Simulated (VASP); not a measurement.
A run of VASP 6.6.1 is set up as follows.

The input INCAR:

```
PREC = Accurate ; ENCUT = 400
EDIFF = 1E-6 ; ISMEAR = 0
SIGMA = 0.04 ; LREAL = F
LASPH = T ; NELM = 120
ALGO = Normal ; ISIF = 2
LWAVE = F ; LCHARG = F
LDIPOL = T ; IDIPOL = 3
DIPOL = 0.5 0.5 0.638 ; GGA = PS
IVDW = 13 ; NBANDS = 18
GGA_COMPAT = F ; NELMDL = -8
```

KPOINTS

```
Automatic mesh
0
Gamma
  12 12 1
```

POSCAR

```
TaS2
1.0
    3.2677705840      0.0000000000      0.0000000000
   -1.6338852920      2.8299723394      0.0000000000
    0.0000000000      0.0000000000     24.6800000000
S Ta
2 1
Direct
    0.6666666667      0.3333333333      0.5747747202
    0.6666666667      0.3333333333      0.7016090715
    0.3333333333      0.6666666667      0.6380574222
```

Potentials or basis: VASP PAW PBE potentials, release 64 (S, Ta_pv).

The run is started by

```sh
$ cat potpaw_PBE.64/S/POTCAR potpaw_PBE.64/Ta_pv/POTCAR > POTCAR
$ mpirun -np 1 vasp_std > vasp.out
```

**Question.** What does it give for the largest force?

**Answer.** 0.083 eV/Å.

**Question.** Predict the dispersion energy per atom.

**Answer.** -0.125 eV.

Forces on the atoms (eV/Å):
```
S    0.000  0.000 -0.060
S    0.000  0.000 -0.023
Ta   0.000  0.000  0.083
```

Caveat: the PAW data sets were made with another functional, which shifts forces and pressure a little.

Timing: the PBEsol+D4 single point behind this (3 atoms in its input) took 2.3 min of wall time on one MPI rank of AMD EPYC 7R43 (Zen 3). The host was shared with other jobs, which can slow a run.
